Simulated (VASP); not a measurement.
# B3Ru (Pm-3m) in VASP: further runs

The runs below take B3Ru through single point, relaxation of cell and atoms, with PBE.

All numbers are computed with VASP 6.6.1; they aren't measurements. Logs are shortened: lines on timing, memory, paths and dates and some standing lists are left out, and cuts for length are marked.

## Step 1: The cell of the first run

The structure is cubic, space group Pm-3m (No. 221). The conventional cell has a = 3.190 Å, b = 3.190 Å, c = 3.190 Å, α = 90.00°, β = 90.00°, γ = 90.00°. Within 3.0 Å of B (site symmetry 4/mmm) lie 8 B at 2.26 Å and 4 Ru at 2.26 Å. Ru (site symmetry m-3m) has 12 B at 2.26 Å within 3.0 Å.

The cell was generated, and may not be a known phase.

## Step 2: Single point, PBE

The input, INCAR:

```
PREC = Accurate
ENCUT = 500
EDIFF = 1E-6
ISMEAR = 0
SIGMA = 0.1
LREAL = False
LASPH = True
NELM = 120
ALGO = Normal
ISIF = 2
LWAVE = False
LCHARG = False
GGA = PE
NBANDS = 20
GGA_COMPAT = False
```

The input, KPOINTS:

```
regular mesh
0
Gamma
  6 6 6
```

The input, POSCAR:

```
B3Ru
1.0
    3.1903722873      0.0000000000      0.0000000000
    0.0000000000      3.1903722873      0.0000000000
    0.0000000000      0.0000000000      3.1903722873
B Ru
3 1
Direct
    0.0000000000      0.5000000000      0.5000000000
    0.5000000000      0.0000000000      0.5000000000
    0.5000000000      0.5000000000      0.0000000000
    0.0000000000      0.0000000000      0.0000000000
```

Potentials or basis: VASP PAW PBE potentials, release 64 (B, Ru_pv).

The run is started by

```console
$ cat potpaw_PBE.64/B/POTCAR potpaw_PBE.64/Ru_pv/POTCAR > POTCAR
$ mpirun -np 1 vasp_std > vasp.out
```

OUTCAR:

```text
PREC = Accurate
   ENCUT = 500
   EDIFF = 1E-6
   ISMEAR = 0
   LREAL = False
   LASPH = True
   NELM = 120
   ISIF = 2
   GGA = PE

 ion  position               nearest neighbor table
   1  0.000  0.500  0.500-   4 2.26   4 2.26   4 2.26   4 2.26
   2  0.500  0.000  0.500-   4 2.26   4 2.26   4 2.26   4 2.26
   3  0.500  0.500  0.000-   4 2.26   4 2.26   4 2.26   4 2.26
   4  0.000  0.000  0.000-   1 2.26   2 2.26   3 2.26   1 2.26   2 2.26   1 2.26   3 2.26   1 2.26
                             2 2.26   3 2.26   2 2.26   3 2.26

  LATTYP: Found a simple cubic cell.
 ALAT       =     3.1903722873

  Lattice vectors:

 A1 = (   3.1903722873,   0.0000000000,   0.0000000000)
 A2 = (   0.0000000000,   3.1903722873,   0.0000000000)
 A3 = (   0.0000000000,   0.0000000000,   3.1903722873)

Analysis of symmetry for initial positions (statically):
=====================================================================
 Subroutine PRICEL returns:
 Original cell was already a primitive cell.

 Routine SETGRP: Setting up the symmetry group for a
 simple cubic supercell.

 Subroutine GETGRP returns: Found 48 space group operations
 (whereof 48 operations were pure point group operations)
 out of a pool of 48 trial point group operations.

The static configuration has the point symmetry O_h .

Analysis of symmetry for dynamics (positions and initial velocities):
=====================================================================
 Subroutine PRICEL returns:
 Original cell was already a primitive cell.

 Routine SETGRP: Setting up the symmetry group for a
 simple cubic supercell.

 Subroutine GETGRP returns: Found 48 space group operations
 (whereof 48 operations were pure point group operations)
 out of a pool of 48 trial point group operations.

The dynamic configuration has the point symmetry O_h .

 Subroutine INISYM returns: Found 48 space group operations
 (whereof 48 operations are pure point group operations),
 and found     1 'primitive' translations

----------------------------------------------------------------------------------------

                                     Primitive cell

  volume of cell :      32.4731

  direct lattice vectors                    reciprocal lattice vectors
     3.190372287  0.000000000  0.000000000     0.313443044  0.000000000  0.000000000
     0.000000000  3.190372287  0.000000000     0.000000000  0.313443044  0.000000000
     0.000000000  0.000000000  3.190372287     0.000000000  0.000000000  0.313443044

  length of vectors
     3.190372287  3.190372287  3.190372287     0.313443044  0.313443044  0.313443044

  position of ions in fractional coordinates (direct lattice)
     0.000000000  0.500000000  0.500000000
     0.500000000  0.000000000  0.500000000
     0.500000000  0.500000000  0.000000000
     0.000000000  0.000000000  0.000000000

  ion indices of the primitive-cell ions
   primitive index   ion index
                 1           1
                 2           2
                 3           3
                 4           4

----------------------------------------------------------------------------------------

 KPOINTS: regular mesh

Automatic generation of k-mesh.
 Grid dimensions read from file:
 generate k-points for:    6    6    6

 Generating k-lattice:

  Cartesian coordinates                     Fractional coordinates (reciprocal lattice)
     0.052240507  0.000000000  0.000000000     0.166666667  0.000000000  0.000000000
     0.000000000  0.052240507  0.000000000     0.000000000  0.166666667  0.000000000
     0.000000000  0.000000000  0.052240507     0.000000000  0.000000000  0.166666667

  Length of vectors
     0.052240507  0.052240507  0.052240507

  Shift w.r.t. Gamma in fractional coordinates (k-lattice)
     0.000000000  0.000000000  0.000000000

 Subroutine IBZKPT returns following result:
 ===========================================

 Found     20 irreducible k-points:

 Following reciprocal coordinates:
            Coordinates               Weight
  0.000000  0.000000  0.000000      1.000000
  0.166667  0.000000  0.000000      6.000000
  0.333333  0.000000  0.000000      6.000000
  0.500000  0.000000  0.000000      3.000000
  0.166667  0.166667  0.000000     12.000000
  0.333333  0.166667  0.000000     24.000000
[... 12 lines left out ...]
  0.500000  0.500000  0.333333      6.000000
  0.500000  0.500000  0.500000      1.000000
   k-points           NKPTS =     20   k-points in BZ     NKDIM =     20   number of bands    NBANDS=     20
   number of dos      NEDOS =    301   number of ions     NIONS =      4
   total plane-waves  NPLWV =  13824
   dimension x,y,z NGX =    24 NGY =   24 NGZ =   24
   dimension x,y,z NGXF=    48 NGYF=   48 NGZF=   48
   ions per type =               3   1
   NGX,Y,Z   is equivalent  to a cutoff of  12.51, 12.51, 12.51 a.u.
   NGXF,Y,Z  is equivalent  to a cutoff of  25.01, 25.01, 25.01 a.u.
 SYSTEM =  unknown system
   PREC   = accura    normal or accurate (medium, high low for compatibility)
   ISTART =      0    job   : 0-new  1-cont  2-samecut
   ICHARG =      2    charge: 1-file 2-atom 10-const
   ISPIN  =      1    spin polarized calculation?
   LNONCOLLINEAR =      F non collinear calculations
   LSORBIT =      F    spin-orbit coupling
   LASPH  =      T    aspherical Exc in radial PAW
   ENCUT  =  500.0 eV  36.75 Ry    6.06 a.u.   5.82  5.82  5.82*2*pi/ulx,y,z
   NELM   =    120;   NELMIN=  2; NELMDL= -5     # of ELM steps
   EDIFF  = 0.1E-05   stopping-criterion for ELM
   LREAL  =      F    real-space projection
   EDIFFG = 0.1E-04   stopping-criterion for IOM
   NSW    =      0    number of steps for IOM
   IBRION =     -1    ionic relax: 0-MD 1-quasi-New 2-CG
   NFREE  =      0    steps in history (QN), initial steepest desc. (CG)
   ISIF   =      2    stress and relaxation
   ISYM   =      2    0-nonsym 1-usesym 2-fastsym
   POTIM  = 0.5000    time-step for ionic-motion
   TEBEG  =    0.0;   TEEND  =   0.0 temperature during run
   PSTRESS=    0.0 pullay stress
   NELECT =      23.0000    total number of electrons
   NUPDOWN=      -1.0000    fix difference up-down
   EMIN   =  10.00;   EMAX   =-10.00  energy-range for DOS
   EFERMI =   0.00;   METHOD = LEGACY
   ISMEAR =     0;   SIGMA  =   0.10  broadening in eV -4-tet -1-fermi 0-gaus
   EFERMI_NEDOS =   21; number of points for ismear=-14 and -15
   IALGO  =     38    algorithm
   IMIX   =      4    mixing-type and parameters
     AMIX     =   0.40;   BMIX     =  1.00
     AMIX_MAG =   1.60;   BMIX_MAG =  1.00
  volume/ion in A,a.u.               =       8.12        54.78
  Fermi-wavevector in a.u.,A,eV,Ry     =   1.459294  2.757665 28.974130  2.129538
  Thomas-Fermi vector in A             =   2.575878
   LORBIT       =      0    0 simple, 1 ext, 2 COOP (PROOUT), +10 PAW based schemes
   GGA     = PE    functional components
   LHFCALC =     F    Hartree Fock is set to
   AEXX    =    0.0000 exact exchange contribution
   IVDW    =     0    specifies the selected vdW correction
   LEPSILON=     F    determine dielectric tensor
   LRPA    =     F    only Hartree local field effects (RPA)
 non-spin polarized calculation
 Gauss-broadening in eV      SIGMA  =   0.10
  energy-cutoff  :      500.00
  volume of cell :       32.47
 maximum number of plane-waves:       840
 NGX is ok and might be reduce to    24

 number of electron      22.9999996 magnetization

 Free energy of the ion-electron system (eV)
  ---------------------------------------------------
  ext. energy  EPLUGINS =         0.00000000
  ---------------------------------------------------
  free energy    TOTEN  =       -26.06005610 eV

  energy without entropy =      -26.04289120  energy(sigma->0) =      -26.05147365

 E-fermi :  11.1832     XC(G=0): -13.3015

 val. band max:       11.1640421252   @ k =   0.5000   0.5000   0.1667
 cond. band min:      11.2050883917   @ k =   0.5000   0.5000   0.0000
 fundamental gap:      0.0410462665
 Fermi energy:        11.1832311438

 k-point     1 :       0.0000    0.0000    0.0000
  band No.  band energies     occupation
      1     -32.0730      2.00000
      2     -32.0730      2.00000
      3     -32.0730      2.00000
      4      -3.8994      2.00000
      5       4.4534      2.00000
      6       4.4534      2.00000
[... 12 lines left out ...]
     19      19.7132      0.00000
     20      19.7132      0.00000

 k-point     2 :       0.1667    0.0000    0.0000
  band No.  band energies     occupation
      1     -32.1044      2.00000
      2     -32.0695      2.00000
      3     -32.0695      2.00000
      4      -3.5081      2.00000
      5       3.4915      2.00000
      6       4.5507      2.00000
[... 12 lines left out ...]
     19      18.9320      0.00000
     20      18.9320      0.00000

 k-point     3 :       0.3333    0.0000    0.0000
  band No.  band energies     occupation
      1     -32.1666      2.00000
      2     -32.0625      2.00000
      3     -32.0625      2.00000
      4      -2.3924      2.00000
      5       1.4350      2.00000
      6       4.7652      2.00000
[... 12 lines left out ...]
     19      19.0760      0.00000
     20      19.0760      0.00000

 k-point     4 :       0.5000    0.0000    0.0000
  band No.  band energies     occupation
      1     -32.1976      2.00000
      2     -32.0590      2.00000
      3     -32.0590      2.00000
      4      -0.8570      2.00000
      5      -0.4907      2.00000
      6       4.8848      2.00000
[... 12 lines left out ...]
     19      20.0489      0.00000
     20      20.0489      0.00000

 k-point     5 :       0.1667    0.1667    0.0000
  band No.  band energies     occupation
      1     -32.1011      2.00000
      2     -32.1008      2.00000
      3     -32.0661      2.00000
      4      -3.1296      2.00000
      5       3.6330      2.00000
      6       3.6808      2.00000
[... 12 lines left out ...]
     19      18.6988      0.00000
     20      19.5634      0.00000

 k-point     6 :       0.3333    0.1667    0.0000
  band No.  band energies     occupation
      1     -32.1632      2.00000
      2     -32.0939      2.00000
      3     -32.0591      2.00000
      4      -2.0617      2.00000
      5       1.6480      2.00000
      6       4.0314      2.00000
[... 12 lines left out ...]
     19      19.0608      0.00000
     20      19.3716      0.00000

 k-point     7 :       0.5000    0.1667    0.0000
  band No.  band energies     occupation
      1     -32.1941      2.00000
      2     -32.0904      2.00000
      3     -32.0557      2.00000
      4      -0.7294      2.00000
      5      -0.0558      2.00000
      6       4.3622      2.00000
[... 12 lines left out ...]
     19      19.2011      0.00000
     20      19.3072      0.00000
[... 185 lines left out ...]
 k-point    16 :       0.5000    0.5000    0.1667
  band No.  band energies     occupation
      1     -32.1806      2.00000
      2     -32.1806      2.00000
      3     -32.0773      2.00000
      4       0.1137      2.00000
      5       2.7177      2.00000
      6       2.7177      2.00000
[... 12 lines left out ...]
     19      20.4448      0.00000
     20      20.9844      0.00000

 k-point    17 :       0.3333    0.3333    0.3333
  band No.  band energies     occupation
      1     -32.1466      2.00000
      2     -32.1464      2.00000
      3     -32.1464      2.00000
      4      -0.1348      2.00000
      5       2.9108      2.00000
      6       2.9108      2.00000
[... 12 lines left out ...]
     19      20.5082      0.00000
     20      20.7913      0.00000

 k-point    18 :       0.5000    0.3333    0.3333
  band No.  band energies     occupation
      1     -32.1774      2.00000
      2     -32.1432      2.00000
      3     -32.1431      2.00000
      4       0.5395      2.00000
      5       2.1769      2.00000
      6       2.8632      2.00000
[... 12 lines left out ...]
     19      19.9451      0.00000
     20      20.2609      0.00000

 k-point    19 :       0.5000    0.5000    0.3333
  band No.  band energies     occupation
      1     -32.1742      2.00000
      2     -32.1742      2.00000
      3     -32.1399      2.00000
      4       1.1111      2.00000
      5       2.5055      2.00000
      6       2.5055      2.00000
[... 12 lines left out ...]
     19      19.7525      0.00000
     20      20.1738      0.00000

 k-point    20 :       0.5000    0.5000    0.5000
  band No.  band energies     occupation
      1     -32.1710      2.00000
      2     -32.1710      2.00000
      3     -32.1710      2.00000
      4       2.3934      2.00000
      5       2.3934      2.00000
      6       2.3934      2.00000
[... 12 lines left out ...]
     19      19.7880      0.00000
     20      20.8094      0.00000

------------------------ aborting loop because EDIFF is reached ----------------------------------------

  FORCE on cell =-STRESS in cart. coord.  units (eV):
  Direction    XX          YY          ZZ          XY          YZ          ZX
  --------------------------------------------------------------------------------------
  -------------------------------------------------------------------------------------
  Total       -0.0619776     -0.0619776     -0.0619776      0.0000000      0.0000000      0.0000000
  in kB       -3.0578859     -3.0578859     -3.0578859      0.0000000      0.0000000      0.0000000
  external PRESSURE =      -3.0578859 kB  Pullay stress =       0.0000000 kB

 VOLUME and BASIS-vectors are now :
 -----------------------------------------------------------------------------
  energy-cutoff  :      500.00
  volume of cell :       32.47
      direct lattice vectors                 reciprocal lattice vectors
     3.190372287  0.000000000  0.000000000     0.313443044  0.000000000  0.000000000
     0.000000000  3.190372287  0.000000000     0.000000000  0.313443044  0.000000000
     0.000000000  0.000000000  3.190372287     0.000000000  0.000000000  0.313443044

 POSITION                                       TOTAL-FORCE (eV/Angst)
 -----------------------------------------------------------------------------------
      0.00000      1.59519      1.59519         0.000000      0.000000      0.000000
      1.59519      0.00000      1.59519         0.000000      0.000000      0.000000
      1.59519      1.59519      0.00000         0.000000      0.000000      0.000000
      0.00000      0.00000      0.00000         0.000000      0.000000      0.000000
 -----------------------------------------------------------------------------------
    total drift:                                0.000000      0.000000      0.000000

  FREE ENERGIE OF THE ION-ELECTRON SYSTEM (eV)
  ---------------------------------------------------
  free  energy   TOTEN  =       -26.0600560965 eV

  energy  without entropy=      -26.0428912034  energy(sigma->0) =      -26.05147365
```

Wall time 9.5 s (1 thread of Intel Xeon (Emerald Rapids), shared host); peak memory 0.14 GiB.

What came out:

- Free energy: -26.0601 eV
- Pressure: -0.3 GPa
- Band gap on the k mesh: zero (an odd number of electrons rules out a gap without spin polarisation)

Caveat: an odd number of electrons without spin polarisation forces a metal; a magnetic or distorted state may lie lower.

## Step 3: Relaxation of cell and atoms, PBE

This run uses another cell than the first one, of 8.57 Å³/atom.

The input, INCAR:

```
ALGO = Normal
EDIFF = 1E-7
EDIFFG = -0.04
ENCUT = 500
GGA = PE
GGA_COMPAT = F
IBRION = 2
ISIF = 3
ISMEAR = 0
LASPH = T
LCHARG = F
LREAL = F
LWAVE = F
NELM = 120
NELMIN = 4
NSW = 90
PREC = Accurate
SIGMA = 0.1
```

The input, KPOINTS:

```
k-points
0
Gamma
  6 6 6
```

The input, POSCAR:

```
B3Ru
1.0
    3.2481489700      0.0000000000      0.0000000000
    0.0000000000      3.2481489700      0.0000000000
    0.0000000000      0.0000000000      3.2481489700
B Ru
3 1
Direct
    0.0000000000      0.5000000000      0.5000000000
    0.5000000000      0.0000000000      0.5000000000
    0.5000000000      0.5000000000      0.0000000000
    0.0000000000      0.0000000000      0.0000000000
```

Potentials or basis: VASP PAW PBE potentials, release 64 (B, Ru_pv).

The run is started by

```console
$ cat potpaw_PBE.64/B/POTCAR potpaw_PBE.64/Ru_pv/POTCAR > POTCAR
$ mpirun -np 1 vasp_std > vasp.out
```

Wall time 41 s (1 thread of Intel Xeon (Emerald Rapids), shared host); peak memory 0.14 GiB.

Results (log left out):

```yaml
Free_energy: -26.0612 eV
Relaxed_volume: 8.11 Å³/atom
Relaxed_cell: a = 3.190 Å, b = 3.190 Å, c = 3.190 Å, α = 90.00°, β = 90.00°, γ = 90.00°
Space_group_after_relaxing_to_0.1_Å: Pm-3m (No. 221)
Energy_gained_by_relaxing: 22.3 meV/atom
Ionic_steps: 3
Pressure_after_relaxing: -0.2 GPa
Band_gap_on_the_k_mesh: zero (an odd number of electrons rules out a gap without spin polarisation)
```

The path:
```
step  energy change (eV)  largest force (eV/Å)  pressure (GPa)  volume (Å³)
   1              0.0000                0.0000          -14.83        34.27
   2              0.0351                0.0000           21.51        30.48
   3             -0.0892                0.0000           -0.20        32.46
```

Final structure:
```cif
data_structure
_symmetry_space_group_name_H-M 'P 1'
_symmetry_Int_Tables_number 1
_cell_length_a 3.1899
_cell_length_b 3.1899
_cell_length_c 3.1899
_cell_angle_alpha 90.000
_cell_angle_beta 90.000
_cell_angle_gamma 90.000
_cell_volume 32.46
loop_
_atom_site_label
_atom_site_type_symbol
_atom_site_fract_x
_atom_site_fract_y
_atom_site_fract_z
_atom_site_occupancy
B1 B 0.00000 0.50000 0.50000 1
B2 B 0.50000 0.00000 0.50000 1
B3 B 0.50000 0.50000 0.00000 1
Ru1 Ru 0.00000 0.00000 0.00000 1
```

Levels at points of the mesh, in eV from the Fermi level:
```tsv
k point	band 8	band 9	band 10	band 11	band 12	band 13	band 14	band 15
(0.00, 0.00, 0.00)	-4.31	-4.31	-2.24	-2.24	-2.24	3.30	3.30	3.30
(0.50, 0.00, 0.00)	-6.21	-2.04	-1.26	0.17	0.17	0.33	2.65	2.98
(0.50, 0.50, 0.00)	-5.12	-5.12	-1.26	-0.78	0.02	0.64	3.55	3.55
(0.50, 0.50, 0.50)	-5.48	-5.48	-5.48	-0.83	-0.83	3.50	3.50	3.50
```

Caveat: an odd number of electrons without spin polarisation forces a metal; a magnetic or distorted state may lie lower.

The gap in the log of VASP goes by the Fermi energy; the results here count the filled bands.